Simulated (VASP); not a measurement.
# Pd2W2Se (P4/mmm) in VASP: single point with PBE

Aim: the single point of Pd2W2Se with PBE.

Program: VASP 6.6.1. These are calculated values, not measurements. Logs are shortened: lines on timing, memory, paths and dates and some standing lists are left out, and cuts for length are marked.

## 1. The cell of the first run

The structure is tetragonal, space group P4/mmm (No. 123). The conventional cell has a = 4.714 Å, b = 4.714 Å, c = 4.864 Å, α = 90.00°, β = 90.00°, γ = 90.00°. Within 3.1 Å of Pd (site symmetry 4/mmm) lie 4 W at 2.36 Å and 2 Pd at 2.43 Å. Within 3.2 Å of Pd (site symmetry 4/mmm) lie 2 Pd at 2.43 Å. W (site symmetry mmm) has 2 Pd at 2.36 Å within 3.1 Å. Within 4.4 Å of Se (site symmetry 4/mmm) lie 12 Pd at 3.33 to 4.13 Å and 8 W at 3.39 Å.

The cell was generated, and may not be a known phase.

## 2. Single point, PBE

INCAR reads:

```
SYSTEM = Pd2W2Se
PREC = Accurate ; ENCUT = 500
EDIFF = 1E-6 ; ISMEAR = 0
SIGMA = 0.2 ; LREAL = .FALSE.
LASPH = .TRUE. ; NELM = 120
ALGO = Normal ; ISIF = 2
LWAVE = .FALSE. ; LCHARG = .FALSE.
GGA = PE ; NBANDS = 35
GGA_COMPAT = .FALSE.
```

KPOINTS reads:

```
regular mesh
0
G
  4 4 4
  0 0 0
```

POSCAR reads:

```
Pd2W2Se
1.0
    4.7144204608      0.0000000000      0.0000000000
    0.0000000000      4.7144204608      0.0000000000
    0.0000000000      0.0000000000      4.8636100808
Pd W Se
2 2 1
Direct
    0.5000000000      0.5000000000      0.5000000000
    0.5000000000      0.5000000000      0.0000000000
    0.0000000000      0.5000000000      0.5000000000
    0.5000000000      0.0000000000      0.5000000000
    0.0000000000      0.0000000000      0.0000000000
```

Potentials or basis: VASP PAW PBE potentials, release 64 (Pd, W_sv, Se).

The run is started by

```bash
cat potpaw_PBE.64/Pd/POTCAR potpaw_PBE.64/W_sv/POTCAR potpaw_PBE.64/Se/POTCAR > POTCAR
mpirun -np 1 vasp_std > vasp.out
```

OUTCAR:

```text
SYSTEM = Pd2W2Se
   PREC = Accurate
   ENCUT = 500
   EDIFF = 1E-6
   ISMEAR = 0
   LREAL = .FALSE.
   LASPH = .TRUE.
   NELM = 120
   ISIF = 2
   GGA = PE

 ion  position               nearest neighbor table
   1  0.500  0.500  0.500-   3 2.36   4 2.36   4 2.36   3 2.36   2 2.43   2 2.43
   2  0.500  0.500  0.000-   1 2.43   1 2.43   4 3.39   3 3.39   3 3.39   4 3.39   4 3.39   4 3.39
                             3 3.39   3 3.39
   3  0.000  0.500  0.500-   1 2.36   1 2.36   4 3.33   4 3.33   4 3.33   4 3.33   2 3.39   2 3.39
                             2 3.39   2 3.39
   4  0.500  0.000  0.500-   1 2.36   1 2.36   3 3.33   3 3.33   3 3.33   3 3.33   2 3.39   2 3.39
                             2 3.39   2 3.39
   5  0.000  0.000  0.000-

  LATTYP: Found a simple tetragonal cell.
 ALAT       =     4.7144204608
 C/A-ratio  =     1.0316453785

  Lattice vectors:

 A1 = (   4.7144204608,   0.0000000000,   0.0000000000)
 A2 = (   0.0000000000,   4.7144204608,   0.0000000000)
 A3 = (   0.0000000000,   0.0000000000,   4.8636100808)

Analysis of symmetry for initial positions (statically):
=====================================================================
 Subroutine PRICEL returns:
 Original cell was already a primitive cell.

 Routine SETGRP: Setting up the symmetry group for a
 simple tetragonal supercell.

 Subroutine GETGRP returns: Found 16 space group operations
 (whereof 16 operations were pure point group operations)
 out of a pool of 16 trial point group operations.

The static configuration has the point symmetry D_4h.

Analysis of symmetry for dynamics (positions and initial velocities):
=====================================================================
 Subroutine PRICEL returns:
 Original cell was already a primitive cell.

 Routine SETGRP: Setting up the symmetry group for a
 simple tetragonal supercell.

 Subroutine GETGRP returns: Found 16 space group operations
 (whereof 16 operations were pure point group operations)
 out of a pool of 16 trial point group operations.

The dynamic configuration has the point symmetry D_4h.

 Subroutine INISYM returns: Found 16 space group operations
 (whereof 16 operations are pure point group operations),
 and found     1 'primitive' translations

----------------------------------------------------------------------------------------

                                     Primitive cell

  volume of cell :     108.0974

  direct lattice vectors                    reciprocal lattice vectors
     4.714420461  0.000000000  0.000000000     0.212115149  0.000000000  0.000000000
     0.000000000  4.714420461  0.000000000     0.000000000  0.212115149  0.000000000
     0.000000000  0.000000000  4.863610081     0.000000000  0.000000000  0.205608588

  length of vectors
     4.714420461  4.714420461  4.863610081     0.212115149  0.212115149  0.205608588

  position of ions in fractional coordinates (direct lattice)
     0.500000000  0.500000000  0.500000000
     0.500000000  0.500000000  0.000000000
     0.000000000  0.500000000  0.500000000
     0.500000000  0.000000000  0.500000000
     0.000000000  0.000000000  0.000000000

  ion indices of the primitive-cell ions
   primitive index   ion index
                 1           1
                 2           2
                 3           3
                 4           4
                 5           5

----------------------------------------------------------------------------------------

 KPOINTS: regular mesh

Automatic generation of k-mesh.
 Grid dimensions read from file:
 generate k-points for:    4    4    4

 Generating k-lattice:

  Cartesian coordinates                     Fractional coordinates (reciprocal lattice)
     0.053028787  0.000000000  0.000000000     0.250000000  0.000000000  0.000000000
     0.000000000  0.053028787  0.000000000     0.000000000  0.250000000  0.000000000
     0.000000000  0.000000000  0.051402147     0.000000000  0.000000000  0.250000000

  Length of vectors
     0.053028787  0.053028787  0.051402147

  Shift w.r.t. Gamma in fractional coordinates (k-lattice)
     0.000000000  0.000000000  0.000000000

 Subroutine IBZKPT returns following result:
 ===========================================

 Found     18 irreducible k-points:

 Following reciprocal coordinates:
            Coordinates               Weight
  0.000000  0.000000  0.000000      1.000000
  0.250000  0.000000  0.000000      4.000000
  0.500000  0.000000  0.000000      2.000000
  0.250000  0.250000  0.000000      4.000000
  0.500000  0.250000  0.000000      4.000000
  0.500000  0.500000  0.000000      1.000000
[... 10 lines left out ...]
  0.500000  0.250000  0.500000      4.000000
  0.500000  0.500000  0.500000      1.000000
   k-points           NKPTS =     18   k-points in BZ     NKDIM =     18   number of bands    NBANDS=     35
   number of dos      NEDOS =    301   number of ions     NIONS =      5
   total plane-waves  NPLWV =  46656
   dimension x,y,z NGX =    36 NGY =   36 NGZ =   36
   dimension x,y,z NGXF=    72 NGYF=   72 NGZF=   72
   ions per type =               2   2   1
   NGX,Y,Z   is equivalent  to a cutoff of  12.69, 12.69, 12.31 a.u.
   NGXF,Y,Z  is equivalent  to a cutoff of  25.39, 25.39, 24.61 a.u.
 SYSTEM =  Pd2W2Se
   PREC   = accura    normal or accurate (medium, high low for compatibility)
   ISTART =      0    job   : 0-new  1-cont  2-samecut
   ICHARG =      2    charge: 1-file 2-atom 10-const
   ISPIN  =      1    spin polarized calculation?
   LNONCOLLINEAR =      F non collinear calculations
   LSORBIT =      F    spin-orbit coupling
   LASPH  =      T    aspherical Exc in radial PAW
   ENCUT  =  500.0 eV  36.75 Ry    6.06 a.u.   8.60  8.60  8.87*2*pi/ulx,y,z
   NELM   =    120;   NELMIN=  2; NELMDL= -5     # of ELM steps
   EDIFF  = 0.1E-05   stopping-criterion for ELM
   LREAL  =      F    real-space projection
   EDIFFG = 0.1E-04   stopping-criterion for IOM
   NSW    =      0    number of steps for IOM
   IBRION =     -1    ionic relax: 0-MD 1-quasi-New 2-CG
   NFREE  =      0    steps in history (QN), initial steepest desc. (CG)
   ISIF   =      2    stress and relaxation
   ISYM   =      2    0-nonsym 1-usesym 2-fastsym
   POTIM  = 0.5000    time-step for ionic-motion
   TEBEG  =    0.0;   TEEND  =   0.0 temperature during run
   PSTRESS=    0.0 pullay stress
   NELECT =      54.0000    total number of electrons
   NUPDOWN=      -1.0000    fix difference up-down
   EMIN   =  10.00;   EMAX   =-10.00  energy-range for DOS
   EFERMI =   0.00;   METHOD = LEGACY
   ISMEAR =     0;   SIGMA  =   0.20  broadening in eV -4-tet -1-fermi 0-gaus
   EFERMI_NEDOS =   21; number of points for ismear=-14 and -15
   IALGO  =     38    algorithm
   IMIX   =      4    mixing-type and parameters
     AMIX     =   0.40;   BMIX     =  1.00
     AMIX_MAG =   1.60;   BMIX_MAG =  1.00
  volume/ion in A,a.u.               =      21.62       145.90
  Fermi-wavevector in a.u.,A,eV,Ry     =   1.298975  2.454708 22.957618  1.687337
  Thomas-Fermi vector in A             =   2.430269
   LORBIT       =      0    0 simple, 1 ext, 2 COOP (PROOUT), +10 PAW based schemes
   GGA     = PE    functional components
   LHFCALC =     F    Hartree Fock is set to
   AEXX    =    0.0000 exact exchange contribution
   IVDW    =     0    specifies the selected vdW correction
   LEPSILON=     F    determine dielectric tensor
   LRPA    =     F    only Hartree local field effects (RPA)
 non-spin polarized calculation
 Gauss-broadening in eV      SIGMA  =   0.20
  energy-cutoff  :      500.00
  volume of cell :      108.10
 maximum number of plane-waves:      2778
 NGX is ok and might be reduce to    36

 number of electron      54.0000009 magnetization

 Free energy of the ion-electron system (eV)
  ---------------------------------------------------
  ext. energy  EPLUGINS =         0.00000000
  ---------------------------------------------------
  free energy    TOTEN  =       -30.11266772 eV

  energy without entropy =      -29.95474405  energy(sigma->0) =      -30.03370589

 E-fermi :   6.4642     XC(G=0): -11.0788

 val. band max:        6.4548536389   @ k =   0.5000   0.2500   0.2500
 cond. band min:       6.4827358573   @ k =   0.5000   0.0000   0.5000
 fundamental gap:      0.0278822185
 Fermi energy:         6.4642001608

 k-point     1 :       0.0000    0.0000    0.0000
  band No.  band energies     occupation
      1     -68.3813      2.00000
      2     -68.3745      2.00000
      3     -32.6378      2.00000
      4     -32.6184      2.00000
      5     -32.5773      2.00000
      6     -32.5773      2.00000
[... 27 lines left out ...]
     34       9.1335      0.00000
     35       9.5458      0.00000

 k-point     2 :       0.2500    0.0000    0.0000
  band No.  band energies     occupation
      1     -68.3795      2.00000
      2     -68.3744      2.00000
      3     -32.6354      2.00000
      4     -32.6216      2.00000
      5     -32.6055      2.00000
      6     -32.5715      2.00000
[... 27 lines left out ...]
     34       8.4107      0.00000
     35      10.2080      0.00000

 k-point     3 :       0.5000    0.0000    0.0000
  band No.  band energies     occupation
      1     -68.3779      2.00000
      2     -68.3741      2.00000
      3     -32.6350      2.00000
      4     -32.6298      2.00000
      5     -32.6280      2.00000
      6     -32.5651      2.00000
[... 27 lines left out ...]
     34       8.4541      0.00000
     35      10.2114      0.00000
[... 495 lines left out ...]
 k-point    17 :       0.5000    0.2500    0.5000
  band No.  band energies     occupation
      1     -68.3760      2.00000
      2     -68.3741      2.00000
      3     -32.6582      2.00000
      4     -32.6303      2.00000
      5     -32.6295      2.00000
      6     -32.5765      2.00000
[... 27 lines left out ...]
     34       8.8488      0.00000
     35       9.7703      0.00000

 k-point    18 :       0.5000    0.5000    0.5000
  band No.  band energies     occupation
      1     -68.3741      2.00000
      2     -68.3741      2.00000
      3     -32.6867      2.00000
      4     -32.6303      2.00000
      5     -32.6303      2.00000
      6     -32.5824      2.00000
[... 27 lines left out ...]
     34       8.9911      0.00000
     35       8.9911      0.00000

------------------------ aborting loop because EDIFF is reached ----------------------------------------

  FORCE on cell =-STRESS in cart. coord.  units (eV):
  Direction    XX          YY          ZZ          XY          YZ          ZX
  --------------------------------------------------------------------------------------
  -------------------------------------------------------------------------------------
  Total        0.6881986      0.6881986     -0.2077445      0.0000000      0.0000000      0.0000000
  in kB       10.2002065     10.2002065     -3.0791062      0.0000000      0.0000000      0.0000000
  external PRESSURE =       5.7737690 kB  Pullay stress =       0.0000000 kB

 VOLUME and BASIS-vectors are now :
 -----------------------------------------------------------------------------
  energy-cutoff  :      500.00
  volume of cell :      108.10
      direct lattice vectors                 reciprocal lattice vectors
     4.714420461  0.000000000  0.000000000     0.212115149  0.000000000  0.000000000
     0.000000000  4.714420461  0.000000000     0.000000000  0.212115149  0.000000000
     0.000000000  0.000000000  4.863610081     0.000000000  0.000000000  0.205608588

 POSITION                                       TOTAL-FORCE (eV/Angst)
 -----------------------------------------------------------------------------------
      2.35721      2.35721      2.43181         0.000000      0.000000      0.000000
      2.35721      2.35721      0.00000         0.000000      0.000000      0.000000
      0.00000      2.35721      2.43181         0.000000      0.000000      0.000000
      2.35721      0.00000      2.43181         0.000000      0.000000      0.000000
      0.00000      0.00000      0.00000         0.000000      0.000000      0.000000
 -----------------------------------------------------------------------------------
    total drift:                                0.000000      0.000000      0.000000

  FREE ENERGIE OF THE ION-ELECTRON SYSTEM (eV)
  ---------------------------------------------------
  free  energy   TOTEN  =       -30.1126677245 eV

  energy  without entropy=      -29.9547440549  energy(sigma->0) =      -30.03370589
```

It took 72 s on 1 thread of Intel Xeon 8481C, shared host; peak memory 0.24 GiB.

What came out:

| Property | Result |
| --- | --- |
| Free energy | -30.1127 eV |
| Pressure | 0.6 GPa |
| Band gap on the k mesh | zero (bands 27 and 28 overlap by 1.35 eV) |

Stress tensor (GPa, compression positive):
```
 1.02  0.00  0.00
 0.00  1.02  0.00
 0.00  0.00 -0.31
```

Caveat: spin-orbit coupling is left out, which moves the levels of the heavy elements.

The gap in the log of VASP goes by the Fermi energy; the results here count the filled bands.